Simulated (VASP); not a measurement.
# FeCo (Pm-3m) in VASP: further runs

FeCo is run at these levels: PBEsol; tasks: vibrations by perturbation theory.

Program: VASP 6.6.1. These are calculated values, not measurements. Logs are shortened: lines on timing, memory, paths and dates and some standing lists are left out, and cuts for length are marked.

### Step 1. The cell of the first run

It takes space group Pm-3m (No. 221, cubic). Conventional cell: a = 2.774 Å, b = 2.774 Å, c = 2.774 Å, α = 90.00°, β = 90.00°, γ = 90.00°. Within 3.2 Å of Fe (site symmetry m-3m) lie 8 Co at 2.40 Å and 6 Fe at 2.77 Å. Within 3.2 Å of Co (site symmetry m-3m) lie 8 Fe at 2.40 Å and 6 Co at 2.77 Å.

### Step 2. Vibrations by perturbation theory, PBEsol, collinear spin, ferromagnetic start (10.67 Å³/atom)

INCAR

```
ALGO = Normal
EDIFF = 1E-8
ENCUT = 600
GGA = PS
GGA_COMPAT = F
IBRION = 8
ISIF = 2
ISMEAR = -1
ISPIN = 2
LASPH = T
LCHARG = F
LMAXMIX = 4
LORBIT = 11
LREAL = F
LWAVE = F
MAGMOM = 2.7 1.8
NBANDS = 20
NELM = 200
NSW = 1
PREC = Accurate
SIGMA = 0.05
```

KPOINTS

```
k-points
0
Gamma
  12 12 12
```

POSCAR

```
FeCo
1.0
    2.7737153955      0.0000000000      0.0000000000
    0.0000000000      2.7737153955      0.0000000000
    0.0000000000      0.0000000000      2.7737153955
Fe Co
1 1
Direct
    0.5000000000      0.5000000000      0.5000000000
    0.0000000000      0.0000000000      0.0000000000
```

Potentials or basis: VASP PAW PBE potentials, release 64 (Fe, Co).

Command:

```bash
$ cat potpaw_PBE.64/Fe/POTCAR potpaw_PBE.64/Co/POTCAR > POTCAR
$ mpirun -np 1 vasp_std > vasp.out
```

OUTCAR:

```text
EDIFF = 1E-8
   ENCUT = 600
   GGA = PS
   IBRION = 8
   ISIF = 2
   ISMEAR = -1
   ISPIN = 2
   LASPH = T
   LORBIT = 11
   LREAL = F
   NELM = 200
   NSW = 1
   PREC = Accurate

 ion  position               nearest neighbor table
   1  0.500  0.500  0.500-   2 2.40   2 2.40   2 2.40   2 2.40   2 2.40   2 2.40   2 2.40   2 2.40

   2  0.000  0.000  0.000-   1 2.40   1 2.40   1 2.40   1 2.40   1 2.40   1 2.40   1 2.40   1 2.40

  LATTYP: Found a simple cubic cell.
 ALAT       =     2.7737153955

  Lattice vectors:

 A1 = (   2.7737153955,   0.0000000000,   0.0000000000)
 A2 = (   0.0000000000,   2.7737153955,   0.0000000000)
 A3 = (   0.0000000000,   0.0000000000,   2.7737153955)

Analysis of symmetry for initial positions (statically):
=====================================================================
 Subroutine PRICEL returns:
 Original cell was already a primitive cell.

 Routine SETGRP: Setting up the symmetry group for a
 simple cubic supercell.

 Subroutine GETGRP returns: Found 48 space group operations
 (whereof 48 operations were pure point group operations)
 out of a pool of 48 trial point group operations.

The static configuration has the point symmetry O_h .

Analysis of symmetry for dynamics (positions and initial velocities):
=====================================================================
 Subroutine PRICEL returns:
 Original cell was already a primitive cell.

 Routine SETGRP: Setting up the symmetry group for a
 simple cubic supercell.

 Subroutine GETGRP returns: Found 48 space group operations
 (whereof 48 operations were pure point group operations)
 out of a pool of 48 trial point group operations.

The dynamic configuration has the point symmetry O_h .

Analysis of structural, dynamic, and magnetic symmetry:
=====================================================================
 Subroutine PRICEL returns:
 Original cell was already a primitive cell.

 Routine SETGRP: Setting up the symmetry group for a
 simple cubic supercell.

 Subroutine GETGRP returns: Found 48 space group operations
 (whereof 48 operations were pure point group operations)
 out of a pool of 48 trial point group operations.

The overall configuration has the point symmetry O_h .

 Subroutine INISYM returns: Found 48 space group operations
 (whereof 48 operations are pure point group operations),
 and found     1 'primitive' translations

----------------------------------------------------------------------------------------

                                     Primitive cell

  volume of cell :      21.3396

  direct lattice vectors                    reciprocal lattice vectors
     2.773715396  0.000000000  0.000000000     0.360527256  0.000000000  0.000000000
     0.000000000  2.773715396  0.000000000     0.000000000  0.360527256  0.000000000
     0.000000000  0.000000000  2.773715396     0.000000000  0.000000000  0.360527256

  length of vectors
     2.773715396  2.773715396  2.773715396     0.360527256  0.360527256  0.360527256

  position of ions in fractional coordinates (direct lattice)
     0.500000000  0.500000000  0.500000000
     0.000000000  0.000000000  0.000000000

  ion indices of the primitive-cell ions
   primitive index   ion index
                 1           1
                 2           2

----------------------------------------------------------------------------------------

[... 113 lines left out ...]
  ext. energy  EPLUGINS =         0.00000000
  ---------------------------------------------------
  free energy    TOTEN  =       -16.70479352 eV

  energy without entropy =      -16.69285860  energy(sigma->0) =      -16.69882606

 E-fermi :   8.8229     XC(G=0): -13.6513

 val. band max:        8.8158357793   @ k =   0.5000   0.1667   0.0833
 cond. band min:       8.8241367581   @ k =   0.5000   0.5000   0.0000
 fundamental gap:      0.0083009788
 Fermi energy:         8.8229041213

 spin component 1

 k-point     1 :       0.0000    0.0000    0.0000
  band No.  band energies     occupation
      1      -0.7093      1.00000
      2       3.0478      1.00000
      3       3.0478      1.00000
      4       5.6239      1.00000
      5       5.6239      1.00000
      6       5.6239      1.00000
[... 541 lines left out ...]
     19      33.3974      0.00000
     20      36.1251      0.00000

 [... further k-points ...]

 spin component 2

 k-point     1 :       0.0000    0.0000    0.0000
  band No.  band energies     occupation
      1      -0.4371      1.00000
      2       4.8327      1.00000
      3       4.8327      1.00000
      4       7.5312      1.00000
      5       7.5312      1.00000
      6       7.5312      1.00000
[... 544 lines left out ...]
 [... further k-points ...]

------------------------ aborting loop because EDIFF is reached ----------------------------------------

  FORCE on cell =-STRESS in cart. coord.  units (eV):
  Direction    XX          YY          ZZ          XY          YZ          ZX
  --------------------------------------------------------------------------------------
  -------------------------------------------------------------------------------------
  Total        0.8793041      0.8793041      0.8793041      0.0000000     -0.0000000      0.0000000
  in kB       66.0182435     66.0182435     66.0182435      0.0000000     -0.0000000      0.0000000
  external PRESSURE =      66.0182435 kB  Pullay stress =       0.0000000 kB

 VOLUME and BASIS-vectors are now :
 -----------------------------------------------------------------------------
  energy-cutoff  :      600.00
  volume of cell :       21.34
      direct lattice vectors                 reciprocal lattice vectors
     2.773715396  0.000000000  0.000000000     0.360527256  0.000000000  0.000000000
     0.000000000  2.773715396  0.000000000     0.000000000  0.360527256  0.000000000
     0.000000000  0.000000000  2.773715396     0.000000000  0.000000000  0.360527256

 POSITION                                       TOTAL-FORCE (eV/Angst)
 -----------------------------------------------------------------------------------
      1.38686      1.38686      1.38686         0.000000      0.000000      0.000000
      0.00000      0.00000      0.00000         0.000000      0.000000      0.000000
 -----------------------------------------------------------------------------------
    total drift:                                0.000000      0.000000     -0.000000

  FREE ENERGIE OF THE ION-ELECTRON SYSTEM (eV)
  ---------------------------------------------------
  free  energy   TOTEN  =       -16.7047935220 eV

  energy  without entropy=      -16.6928585978  energy(sigma->0) =      -16.69882606

[... ionic steps 2 to 3 ...]

--------------------------------------- Ionic step        4  -------------------------------------------

------------------------ aborting loop because EDIFF is reached ----------------------------------------

[... ionic steps 5 to 6 ...]

--------------------------------------- Ionic step        7  -------------------------------------------

 Free energy of the ion-electron system (eV)
  ---------------------------------------------------
  ---------------------------------------------------
  free energy    TOTEN  =        -0.16299791 eV

  energy without entropy =       -0.16299792

------------------------ aborting loop because EDIFF is reached ----------------------------------------

 INTERNAL STRAIN TENSOR  FOR ION    2  DIRECTION 1   (eV/Angst):
 -----------------------------------------------------------------------------
     0.01722 -0.00000  0.00000
     0.00000 -0.00564  0.00000
     0.00000  0.00000 -0.00564

 INTERNAL STRAIN TENSOR FOR ION    2 for displacements in x,y,z  (eV/Angst):
          X           Y           Z          XY          YZ          ZX
  --------------------------------------------------------------------------------
  x     0.00000     0.00000     0.00000     0.00000     0.00000     0.00000
  y     0.00000     0.00000     0.00000     0.00000     0.00000     0.00000
  z     0.00000     0.00000     0.00000     0.00000     0.00000     0.00000

 SECOND DERIVATIVES (NOT SYMMETRIZED)
 ------------------------------------
               1X          1Y          1Z          2X          2Y          2Z
  1X    -7.542508    0.000000    0.000000    7.542508   -0.000000   -0.000000
  1Y     0.000000   -7.542508    0.000000   -0.000000    7.542508   -0.000000
  1Z    -0.000000   -0.000000   -7.542508    0.000000    0.000000    7.542508
  2X     7.537300   -0.000000   -0.000000   -7.537300    0.000000    0.000000
  2Y    -0.000000    7.537300    0.000000    0.000000   -7.537300   -0.000000
  2Z    -0.000000   -0.000000    7.537300    0.000000    0.000000   -7.537300

 Eigenvectors and eigenvalues of the dynamical matrix
 ----------------------------------------------------

   1 f  =    8.016588 THz    50.369708 2PiTHz  267.404593 cm-1    33.153929 meV
             X         Y         Z           dx          dy          dz
      1.386858  1.386858  1.386858    -0.000000    0.716670    0.000000
      0.000000  0.000000  0.000000    -0.000000   -0.697413    0.000000
[... 21 lines left out ...]
   6 f/i=    0.001384 THz     0.008694 2PiTHz    0.046155 cm-1     0.005723 meV
             X         Y         Z           dx          dy          dz
      1.386858  1.386858  1.386858     0.000000    0.000000   -0.697413
      0.000000  0.000000  0.000000    -0.000000    0.000000   -0.716670

--------------------------------------------------------------------------------------------------------

 ELASTIC MODULI CONTR FROM IONIC RELAXATION (kBar)
 Direction    XX          YY          ZZ          XY          YZ          ZX
 --------------------------------------------------------------------------------
 XX           0.0000      0.0000      0.0000      0.0000      0.0000      0.0000
 YY           0.0000      0.0000      0.0000      0.0000      0.0000      0.0000
 ZZ           0.0000      0.0000      0.0000      0.0000      0.0000      0.0000
 XY           0.0000      0.0000      0.0000      0.0000      0.0000      0.0000
 YZ           0.0000      0.0000      0.0000      0.0000      0.0000      0.0000
 ZX           0.0000      0.0000      0.0000      0.0000      0.0000      0.0000
 --------------------------------------------------------------------------------

 total charge

# of ion       s       p       d       tot
------------------------------------------
    1        0.507   0.598   6.218   7.322
    2        0.516   0.579   7.284   8.379
--------------------------------------------------
tot          1.023   1.176  13.502  15.701

 magnetization (x)

# of ion       s       p       d       tot
------------------------------------------
    1       -0.001  -0.037   2.723   2.684
    2       -0.009  -0.043   1.789   1.737
--------------------------------------------------
tot         -0.010  -0.081   4.512   4.421
```

It took 21 min on 1 thread of Oxide Virtual Turin-like, shared host; peak memory 0.45 GiB.

Results:

```yaml
Net_moment: 4.44 μB per cell
Site_moments: Fe +2.68; Co +1.74 μB
Valence_electrons_inside_the_program's_atomic_spheres: Fe 7.32; Co 8.38
Highest_phonon_frequency_at_Γ: 267 cm⁻¹
```

Phonon frequencies in cm⁻¹ (negative: imaginary):
```csv
q point,frequencies
"(0.000, 0.000, 0.000)",0 0 0 267 267 267
```

Caveat: the cell stands under pressure or tension, which shifts response properties; the PAW data sets were made with another functional, which shifts forces and pressure a little.

### Step 3. Vibrations by perturbation theory, PBEsol, collinear spin, ferromagnetic start

This run uses another cell than the first one, of 11.00 Å³/atom.

INCAR

```
SYSTEM = FeCo
PREC = Accurate
ENCUT = 600
EDIFF = 1E-8
ISMEAR = -1
SIGMA = 0.05
LREAL = .FALSE.
LASPH = .TRUE.
NELM = 200
ALGO = Normal
ISIF = 2
LWAVE = .FALSE.
LCHARG = .FALSE.
ISPIN = 2
MAGMOM = 2.7 1.8
LORBIT = 11
LMAXMIX = 4
GGA = PS
IBRION = 8
NSW = 1
GGA_COMPAT = .FALSE.
```

KPOINTS

```
regular mesh
0
G
  12 12 12
  0 0 0
```

POSCAR

```
FeCo
1.0
    2.8020205688      0.0000000000      0.0000000000
    0.0000000000      2.8020205688      0.0000000000
    0.0000000000      0.0000000000      2.8020205688
Fe Co
1 1
Direct
    0.5000000000      0.5000000000      0.5000000000
    0.0000000000      0.0000000000      0.0000000000
```

Potentials or basis: VASP PAW PBE potentials, release 64 (Fe, Co).

Command:

```bash
$ cat potpaw_PBE.64/Fe/POTCAR potpaw_PBE.64/Co/POTCAR > POTCAR
$ mpirun -np 1 vasp_std > vasp.out
```

OUTCAR:

```text
SYSTEM = FeCo
   PREC = Accurate
   ENCUT = 600
   EDIFF = 1E-8
   ISMEAR = -1
   LREAL = .FALSE.
   LASPH = .TRUE.
   NELM = 200
   ISIF = 2
   ISPIN = 2
   LORBIT = 11
   GGA = PS
   IBRION = 8
   NSW = 1

 ion  position               nearest neighbor table
   1  0.500  0.500  0.500-   2 2.43   2 2.43   2 2.43   2 2.43   2 2.43   2 2.43   2 2.43   2 2.43

   2  0.000  0.000  0.000-   1 2.43   1 2.43   1 2.43   1 2.43   1 2.43   1 2.43   1 2.43   1 2.43

  LATTYP: Found a simple cubic cell.
 ALAT       =     2.8020205688

  Lattice vectors:

 A1 = (   2.8020205688,   0.0000000000,   0.0000000000)
 A2 = (   0.0000000000,   2.8020205688,   0.0000000000)
 A3 = (   0.0000000000,   0.0000000000,   2.8020205688)

Analysis of symmetry for initial positions (statically):
=====================================================================
 Subroutine PRICEL returns:
 Original cell was already a primitive cell.

 Routine SETGRP: Setting up the symmetry group for a
 simple cubic supercell.

 Subroutine GETGRP returns: Found 48 space group operations
 (whereof 48 operations were pure point group operations)
 out of a pool of 48 trial point group operations.

The static configuration has the point symmetry O_h .

Analysis of symmetry for dynamics (positions and initial velocities):
=====================================================================
 Subroutine PRICEL returns:
 Original cell was already a primitive cell.

 Routine SETGRP: Setting up the symmetry group for a
 simple cubic supercell.

[... 1034 lines left out ...]

------------------------ aborting loop because EDIFF is reached ----------------------------------------

[... ionic steps 5 to 6 ...]

--------------------------------------- Ionic step        7  -------------------------------------------

 Free energy of the ion-electron system (eV)
  ---------------------------------------------------
  ---------------------------------------------------
  free energy    TOTEN  =        -0.16302274 eV

  energy without entropy =       -0.16302275

------------------------ aborting loop because EDIFF is reached ----------------------------------------

 INTERNAL STRAIN TENSOR  FOR ION    2  DIRECTION 1   (eV/Angst):
 -----------------------------------------------------------------------------
     0.01913 -0.00000  0.00000
     0.00000 -0.00662  0.00000
     0.00000  0.00000 -0.00662

 INTERNAL STRAIN TENSOR FOR ION    2 for displacements in x,y,z  (eV/Angst):
          X           Y           Z          XY          YZ          ZX
  --------------------------------------------------------------------------------
  x     0.00000     0.00000     0.00000     0.00000     0.00000     0.00000
  y     0.00000     0.00000     0.00000     0.00000     0.00000     0.00000
  z     0.00000     0.00000     0.00000     0.00000     0.00000     0.00000

 SECOND DERIVATIVES (NOT SYMMETRIZED)
 ------------------------------------
               1X          1Y          1Z          2X          2Y          2Z
  1X    -6.776577   -0.000000    0.000000    6.776577    0.000000   -0.000000
  1Y    -0.000000   -6.776577    0.000000    0.000000    6.776577   -0.000000
  1Z    -0.000000    0.000000   -6.776577    0.000000    0.000000    6.776577
  2X     6.765944    0.000000    0.000000   -6.765944   -0.000000   -0.000000
  2Y     0.000000    6.765944    0.000000   -0.000000   -6.765944   -0.000000
  2Z     0.000000   -0.000000    6.765944    0.000000    0.000000   -6.765944

 Eigenvectors and eigenvalues of the dynamical matrix
 ----------------------------------------------------

   1 f  =    7.597033 THz    47.733567 2PiTHz  253.409748 cm-1    31.418790 meV
             X         Y         Z           dx          dy          dz
      1.401010  1.401010  1.401010    -0.645728    0.311241   -0.000000
      0.000000  0.000000  0.000000     0.628101   -0.302745   -0.000000
[... 21 lines left out ...]
   6 f/i=    0.002981 THz     0.018731 2PiTHz    0.099442 cm-1     0.012329 meV
             X         Y         Z           dx          dy          dz
      1.401010  1.401010  1.401010    -0.660123   -0.006678   -0.224404
      0.000000  0.000000  0.000000    -0.678649   -0.006865   -0.230701

--------------------------------------------------------------------------------------------------------

 ELASTIC MODULI CONTR FROM IONIC RELAXATION (kBar)
 Direction    XX          YY          ZZ          XY          YZ          ZX
 --------------------------------------------------------------------------------
 XX           0.0000      0.0000      0.0000      0.0000      0.0000      0.0000
 YY           0.0000      0.0000      0.0000      0.0000      0.0000      0.0000
 ZZ           0.0000      0.0000      0.0000      0.0000      0.0000      0.0000
 XY           0.0000      0.0000      0.0000      0.0000      0.0000      0.0000
 YZ           0.0000      0.0000      0.0000      0.0000      0.0000      0.0000
 ZX           0.0000      0.0000      0.0000      0.0000      0.0000      0.0000
 --------------------------------------------------------------------------------

 total charge

# of ion       s       p       d       tot
------------------------------------------
    1        0.494   0.570   6.188   7.252
    2        0.502   0.551   7.264   8.318
--------------------------------------------------
tot          0.996   1.121  13.452  15.570

 magnetization (x)

# of ion       s       p       d       tot
------------------------------------------
    1       -0.001  -0.037   2.760   2.721
    2       -0.009  -0.044   1.800   1.747
--------------------------------------------------
tot         -0.010  -0.082   4.560   4.469
```

stdout:

```text
POSCAR found type information on POSCAR FeCo
 POSCAR found :  2 types and       2 ions
 scaLAPACK will be used
 -----------------------------------------------------------------------------
|                                                                             |
|                                                                             |
|     You enforced a specific xc type in the INCAR file but a different       |
|     I HOPE YOU KNOW WHAT YOU ARE DOING!                                     |
|                                                                             |
 -----------------------------------------------------------------------------

 LDA part: xc-table for (Slater+PW92), standard interpolation
 POSCAR, INCAR and KPOINTS ok, starting setup
 FFT: planning ... GRIDC
 FFT: planning ... GRID_SOFT
 FFT: planning ... GRID
 WAVECAR not read
 entering main loop
 Linear response reoptimize wavefunctions to high precision
 Linear response DOF=           2
 Linear response progress:
 first order change of Fermi-energy   0.75375E-03
 force on displaced ion       1 direction 1 :  -6.777  -0.000  -0.000
 Linear response progress:
 first order change of Fermi-energy   0.25028E-03
 force on displaced ion       2 direction 1 :  -6.766   0.000   0.000
 Linear response finished
```

It took 14 min on 1 thread of Oxide Virtual Turin-like, shared host; peak memory 0.4 GiB.

Results:

```yaml
Net_moment: 4.48 μB per cell
Site_moments: Fe +2.72; Co +1.75 μB
Valence_electrons_inside_the_program's_atomic_spheres: Fe 7.25; Co 8.32
Highest_phonon_frequency_at_Γ: 253 cm⁻¹
```

Phonon frequencies in cm⁻¹ (negative: imaginary):
```csv
q point,frequencies
"(0.000, 0.000, 0.000)",0 0 0 253 253 253
```

Caveat: the PAW data sets were made with another functional, which shifts forces and pressure a little.
